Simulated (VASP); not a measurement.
# Cd (P-1) in VASP: single point with r2SCAN

Aim: the single point of Cd with r2SCAN.

Program: VASP 6.6.1. These are calculated values, not measurements. Logs are shortened: lines on timing, memory, paths and dates and some standing lists are left out, and cuts for length are marked.

**1. The cell of the first run**

The typed cell holds 2 atoms: a = 3.748 Å, b = 3.766 Å, c = 6.114 Å, α = 89.70°, β = 89.66°, γ = 60.35°.

**2. Single point, r2SCAN**

File POSCAR:

```
Cd
1.0
    1.8793913100      3.2425025800      0.0110442900
   -1.8974518700      3.2529296500      0.0099419800
    0.0017901200      0.0196731800      6.1135686100
Cd
2
Direct
    0.3852680000      0.1265780000      0.1805230000
    0.6251530000      0.7234080000      0.8399160000
```

File INCAR.step1:

```
SYSTEM = Cd
ALGO     = Normal         ! electronic algorithm
EDIFF    = 1E-5           ! SCF threshold, eV
ENCUT    = 700            ! plane-wave cutoff, eV
GGA      = PE             ! functional
GGA_COMPAT= .False.      
ISMEAR   = -1             ! smearing method
ISYM     = 0            
LASPH    = .True.         ! aspherical terms in the spheres
LCHARG   = .False.        ! write CHGCAR
LREAL    = .False.        ! projectors in reciprocal space
LWAVE    = .True.         ! write WAVECAR
NBANDS   = 27             ! bands
NELM     = 120            ! most SCF steps
PREC     = Accurate       ! precision mode
SIGMA    = 0.0798         ! smearing width, eV
```

File INCAR.step2:

```
SYSTEM = Cd
ALGO     = Normal         ! electronic algorithm
EDIFF    = 1E-6           ! SCF threshold, eV
ENCUT    = 700            ! plane-wave cutoff, eV
GGA_COMPAT= .False.      
ISIF     = 2              ! what is computed and relaxed
ISMEAR   = -1             ! smearing method
ISTART   = 1            
ISYM     = 0            
LASPH    = .True.         ! aspherical terms in the spheres
LCHARG   = .True.         ! write CHGCAR
LELF     = .True.         ! ELF
LMIXTAU  = .True.       
LREAL    = .False.        ! projectors in reciprocal space
LVHAR    = .True.       
LWAVE    = .False.        ! write WAVECAR
METAGGA  = R2SCAN         ! meta-GGA
NBANDS   = 27             ! bands
NELM     = 120            ! most SCF steps
PREC     = Accurate       ! precision mode
SIGMA    = 0.0798         ! smearing width, eV
```

File KPOINTS:

```
k-points
0
Gamma
  6 6 3
  0 0 0
```

Potentials or basis: VASP PAW PBE potentials, release 64 (Cd_sv_GW).

Run with:

```console
cat potpaw_PBE.64/Cd_sv_GW/POTCAR > POTCAR
cp INCAR.step1 INCAR
mpirun -np 1 vasp_std > vasp.out
cp INCAR.step2 INCAR
mpirun -np 1 vasp_std > vasp.out
```

OUTCAR:

```text
SYSTEM = Cd
   EDIFF = 1E-6
   ENCUT = 700
   ISIF = 2
   ISMEAR = -1
   ISTART = 1
   ISYM = 0
   LASPH = .True.
   LREAL = .False.
   METAGGA = R2SCAN
   NELM = 120
   PREC = Accurate

 ion  position               nearest neighbor table
   1  0.385  0.127  0.181-   2 2.47
   2  0.625  0.723  0.840-   1 2.47

IMPORTANT INFORMATION: All symmetrisations will be switched off!
NOSYMM: (Re-)initialisation of all symmetry stuff for point group C_1.

----------------------------------------------------------------------------------------

                                     Primitive cell

  volume of cell :      74.9884

  direct lattice vectors                    reciprocal lattice vectors
     1.879391310  3.242502580  0.011044290     0.265198630  0.154693587 -0.000575450
    -1.897451870  3.252929650  0.009941980    -0.264348254  0.153220665 -0.000415653
     0.001790120  0.019673180  6.113568610    -0.000049200 -0.000528627  0.163572301

  length of vectors
     3.747806913  3.765896142  6.113600526     0.307019136  0.305543359  0.163573163

  position of ions in fractional coordinates (direct lattice)
     0.385268000  0.126578000  0.180523000
     0.625153000  0.723408000  0.839916000

  ion indices of the primitive-cell ions
   primitive index   ion index
                 1           1
                 2           2

----------------------------------------------------------------------------------------

 KPOINTS: k-points

Automatic generation of k-mesh.
 Grid dimensions read from file:
 generate k-points for:    6    6    3

 Generating k-lattice:

  Cartesian coordinates                     Fractional coordinates (reciprocal lattice)
     0.044199772  0.025782265 -0.000095908     0.166666667 -0.000000000  0.000000000
    -0.044058042  0.025536777 -0.000069275     0.000000000  0.166666667  0.000000000
    -0.000016400 -0.000176209  0.054524100     0.000000000  0.000000000  0.333333333

  Length of vectors
     0.051169856  0.050923893  0.054524388

  Shift w.r.t. Gamma in fractional coordinates (k-lattice)
     0.000000000  0.000000000  0.000000000

 Subroutine IBZKPT returns following result:
 ===========================================

 Found     56 irreducible k-points:

 Following reciprocal coordinates:
            Coordinates               Weight
  0.000000  0.000000  0.000000      1.000000
  0.166667 -0.000000  0.000000      2.000000
  0.333333 -0.000000 -0.000000      2.000000
  0.500000 -0.000000  0.000000      1.000000
  0.000000  0.166667  0.000000      2.000000
  0.166667  0.166667  0.000000      2.000000
[... 16 lines left out ...]
  0.333333 -0.000000  0.333333      2.000000
  0.500000 -0.000000  0.333333      2.000000
 [... further k-points ...]
   k-points           NKPTS =     56   k-points in BZ     NKDIM =     56   number of bands    NBANDS=     27
   number of dos      NEDOS =    301   number of ions     NIONS =      2
   total plane-waves  NPLWV =  55296
   dimension x,y,z NGX =    32 NGY =   32 NGZ =   54
   dimension x,y,z NGXF=    64 NGYF=   64 NGZF=  108
   ions per type =               2
   NGX,Y,Z   is equivalent  to a cutoff of  14.19, 14.13, 14.68 a.u.
   NGXF,Y,Z  is equivalent  to a cutoff of  28.39, 28.25, 29.37 a.u.
 SYSTEM =  Cd
   PREC   = accura    normal or accurate (medium, high low for compatibility)
   ISTART =      1    job   : 0-new  1-cont  2-samecut
   ICHARG =      0    charge: 1-file 2-atom 10-const
   ISPIN  =      1    spin polarized calculation?
   LNONCOLLINEAR =      F non collinear calculations
   LSORBIT =      F    spin-orbit coupling
   LASPH  =      T    aspherical Exc in radial PAW
   ENCUT  =  700.0 eV  51.45 Ry    7.17 a.u.   8.09  8.12 13.19*2*pi/ulx,y,z
   NELM   =    120;   NELMIN=  2; NELMDL=  0     # of ELM steps
   EDIFF  = 0.1E-05   stopping-criterion for ELM
   LREAL  =      F    real-space projection
   EDIFFG = 0.1E-04   stopping-criterion for IOM
   NSW    =      0    number of steps for IOM
   IBRION =     -1    ionic relax: 0-MD 1-quasi-New 2-CG
   NFREE  =      0    steps in history (QN), initial steepest desc. (CG)
   ISIF   =      2    stress and relaxation
   ISYM   =      0    0-nonsym 1-usesym 2-fastsym
   POTIM  = 0.5000    time-step for ionic-motion
   TEBEG  =    0.0;   TEEND  =   0.0 temperature during run
   PSTRESS=    0.0 pullay stress
   NELECT =      40.0000    total number of electrons
   NUPDOWN=      -1.0000    fix difference up-down
   EMIN   =  10.00;   EMAX   =-10.00  energy-range for DOS
   EFERMI =   0.00;   METHOD = LEGACY
   ISMEAR =    -1;   SIGMA  =   0.08  broadening in eV -4-tet -1-fermi 0-gaus
   EFERMI_NEDOS =   21; number of points for ismear=-14 and -15
   IALGO  =     38    algorithm
   IMIX   =      4    mixing-type and parameters
     AMIX     =   0.40;   BMIX     =  1.00
     AMIX_MAG =   1.60;   BMIX_MAG =  1.00
  volume/ion in A,a.u.               =      37.49       253.02
  Fermi-wavevector in a.u.,A,eV,Ry     =   1.327691  2.508971 23.983835  1.762762
  Thomas-Fermi vector in A             =   2.456984
   LORBIT       =      0    0 simple, 1 ext, 2 COOP (PROOUT), +10 PAW based schemes
   METAGGA = R2SCAN    functional components
   LHFCALC =     F    Hartree Fock is set to
   AEXX    =    0.0000 exact exchange contribution
   IVDW    =     0    specifies the selected vdW correction
   LEPSILON=     F    determine dielectric tensor
   LRPA    =     F    only Hartree local field effects (RPA)
 non-spin polarized calculation
  energy-cutoff  :      700.00
  volume of cell :       74.99
 maximum number of plane-waves:      3167
   NGX = 17   NGY = 17   NGZ = 27

 number of electron      40.0000005 magnetization

 Free energy of the ion-electron system (eV)
  ---------------------------------------------------
  ext. energy  EPLUGINS =         0.00000000
  ---------------------------------------------------
  free energy    TOTEN  =       -38.69370950 eV

  energy without entropy =      -38.67154683  energy(sigma->0) =      -38.68262817

 E-fermi :   1.9766     XC(G=0):  -8.7759

 val. band max:        1.9426361024   @ k =   0.3333  -0.0000  -0.0000
 cond. band min:       2.0027908674   @ k =   0.3333   0.3333   0.0000
 fundamental gap:      0.0601547650
 Fermi energy:         1.9765670418

 k-point     1 :       0.0000    0.0000    0.0000
  band No.  band energies     occupation
      1    -103.7229      2.00000
      2    -103.7055      2.00000
      3     -63.9865      2.00000
      4     -63.8370      2.00000
      5     -63.8349      2.00000
      6     -63.8224      2.00000
[... 19 lines left out ...]
     26      13.3593      0.00000
     27      13.5092      0.00000

 k-point     2 :       0.1667   -0.0000    0.0000
  band No.  band energies     occupation
      1    -103.7229      2.00000
      2    -103.7055      2.00000
      3     -63.9866      2.00000
      4     -63.8372      2.00000
      5     -63.8362      2.00000
      6     -63.8224      2.00000
[... 19 lines left out ...]
     26      12.9077      0.00000
     27      13.8420      0.00000

 k-point     3 :       0.3333   -0.0000   -0.0000
  band No.  band energies     occupation
      1    -103.7228      2.00000
      2    -103.7056      2.00000
      3     -63.9867      2.00000
      4     -63.8388      2.00000
      5     -63.8373      2.00000
      6     -63.8228      2.00000
[... 19 lines left out ...]
     26       9.6188      0.00000
     27      13.0415      0.00000

 k-point     4 :       0.5000   -0.0000    0.0000
  band No.  band energies     occupation
      1    -103.7227      2.00000
      2    -103.7056      2.00000
      3     -63.9867      2.00000
      4     -63.8399      2.00000
      5     -63.8374      2.00000
      6     -63.8230      2.00000
[... 19 lines left out ...]
     26       8.2317      0.00000
     27      12.6863      0.00000

 k-point     5 :       0.0000    0.1667    0.0000
  band No.  band energies     occupation
      1    -103.7229      2.00000
      2    -103.7055      2.00000
      3     -63.9866      2.00000
      4     -63.8379      2.00000
      5     -63.8359      2.00000
      6     -63.8219      2.00000
[... 19 lines left out ...]
     26      12.5801      0.00000
     27      12.7229      0.00000

 k-point     6 :       0.1667    0.1667    0.0000
  band No.  band energies     occupation
      1    -103.7229      2.00000
      2    -103.7055      2.00000
      3     -63.9865      2.00000
      4     -63.8379      2.00000
      5     -63.8351      2.00000
      6     -63.8222      2.00000
[... 444 lines left out ...]
      1    -103.7229      2.00000
      2    -103.7055      2.00000
      3     -63.9865      2.00000
      4     -63.8370      2.00000
      5     -63.8350      2.00000
      6     -63.8224      2.00000
[... 19 lines left out ...]
     26      11.4717      0.00000
     27      13.4656      0.00000

 k-point    22 :       0.1667   -0.0000    0.3333
  band No.  band energies     occupation
      1    -103.7229      2.00000
      2    -103.7055      2.00000
      3     -63.9865      2.00000
      4     -63.8372      2.00000
      5     -63.8363      2.00000
      6     -63.8223      2.00000
[... 19 lines left out ...]
     26      10.5439      0.00000
     27      12.8925      0.00000

 k-point    23 :       0.3333   -0.0000    0.3333
  band No.  band energies     occupation
      1    -103.7228      2.00000
      2    -103.7056      2.00000
      3     -63.9866      2.00000
      4     -63.8388      2.00000
      5     -63.8373      2.00000
      6     -63.8228      2.00000
[... 19 lines left out ...]
     26      11.1191      0.00000
     27      11.9830      0.00000

 k-point    24 :       0.5000   -0.0000    0.3333
  band No.  band energies     occupation
      1    -103.7227      2.00000
      2    -103.7056      2.00000
      3     -63.9867      2.00000
      4     -63.8399      2.00000
      5     -63.8374      2.00000
      6     -63.8230      2.00000
[... 19 lines left out ...]
     26       9.8178      0.00000
     27      11.6727      0.00000

 [... further k-points ...]

------------------------ aborting loop because EDIFF is reached ----------------------------------------

  FORCE on cell =-STRESS in cart. coord.  units (eV):
  Direction    XX          YY          ZZ          XY          YZ          ZX
  --------------------------------------------------------------------------------------
  -------------------------------------------------------------------------------------
  Total        0.0865383     -1.2639934      2.9673363     -0.6798754      1.2355452     -2.7112014
  in kB        1.8489495    -27.0060747     63.3991495    -14.5259978     26.3982610    -57.9266553
  external PRESSURE =      12.7473415 kB  Pullay stress =       0.0000000 kB

 VOLUME and BASIS-vectors are now :
 -----------------------------------------------------------------------------
  energy-cutoff  :      700.00
  volume of cell :       74.99
      direct lattice vectors                 reciprocal lattice vectors
     1.879391310  3.242502580  0.011044290     0.265198630  0.154693587 -0.000575450
    -1.897451870  3.252929650  0.009941980    -0.264348254  0.153220665 -0.000415653
     0.001790120  0.019673180  6.113568610    -0.000049200 -0.000528627  0.163572301

 POSITION                                       TOTAL-FORCE (eV/Angst)
 -----------------------------------------------------------------------------------
      0.48422      1.66453      1.10915        -1.245001      0.556972      1.895004
     -0.19622      4.39678      5.14898         1.245001     -0.556972     -1.895004
 -----------------------------------------------------------------------------------
    total drift:                                0.000923     -0.000248     -0.001195

  FREE ENERGIE OF THE ION-ELECTRON SYSTEM (eV)
  ---------------------------------------------------
  free  energy   TOTEN  =       -38.6937095007 eV

  energy  without entropy=      -38.6715468297  energy(sigma->0) =      -38.68262817
```

It took 5.4 min on 1 thread of Intel Xeon Platinum 8488C (Sapphire Rapids), shared host; peak memory 0.35 GiB.

Results:

| Quantity | Value |
| --- | --- |
| Free energy | -38.6937 eV |
| Pressure | 1.3 GPa |
| Largest force | 2.335 eV/Å |
| Band gap on the k mesh | zero (bands 20 and 21 overlap by 0.07 eV) |

Forces on the atoms (eV/Å):
```
Cd  -1.245  0.557  1.895
Cd   1.245 -0.557 -1.895
```

Caveat: the stress differs along the axes, from -3 to 6 GPa; the PAW data sets were made with another functional, which shifts forces and pressure a little.

The gap in the log of VASP goes by the Fermi energy; the results here count the filled bands.